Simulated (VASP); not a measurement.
Here is a VASP 6.6.1 calculation.

File INCAR:

```
ALGO = Normal
EDIFF = 1E-6
ENCUT = 500
GGA = PE
GGA_COMPAT = F
ISIF = 2
ISMEAR = 0
LASPH = T
LCHARG = F
LREAL = F
LWAVE = F
NBANDS = 42
NELM = 120
PREC = Accurate
SIGMA = 0.15
```

File KPOINTS:

```
k-points
0
Gamma
  2 2 2
```

Contents of POSCAR:

```
Rb4BaSe3
1.0
    6.9676234000      0.0000000000      0.0000000000
    0.0000000000      6.9676234000      0.0000000000
    0.0000000000      0.0000000000      6.9676234000
Rb Ba Se
4 1 3
Direct
    0.0000000000      0.5000000000      0.5000000000
    0.5000000000      0.0000000000      0.5000000000
    0.5000000000      0.5000000000      0.0000000000
    0.0000000000      0.0000000000      0.0000000000
    0.5000000000      0.5000000000      0.5000000000
    0.5000000000      0.0000000000      0.0000000000
    0.0000000000      0.5000000000      0.0000000000
    0.0000000000      0.0000000000      0.5000000000
```

Potentials or basis: VASP PAW PBE potentials, release 64 (Rb_sv, Ba_sv, Se).

Command:

```bash
$ cat potpaw_PBE.64/Rb_sv/POTCAR potpaw_PBE.64/Ba_sv/POTCAR potpaw_PBE.64/Se/POTCAR > POTCAR
$ mpirun -np 1 vasp_std > vasp.out
```

Problem. Predict the band gap on the k mesh.

Solution. Zero (filled and empty bands touch).

Problem. What does it give for the pressure?

Solution. 0.3 GPa.

Caveat: the k points lie up to 0.45 Å⁻¹ apart; semilocal functionals underestimate gaps, and a narrow one can read as zero; spin-orbit coupling is left out, which moves the levels of the heavy elements.

The PBE single point behind this (8 atoms in its input) took 66 s of wall time on one MPI rank of Intel Xeon 8481C. The host was shared, so the time is rough.
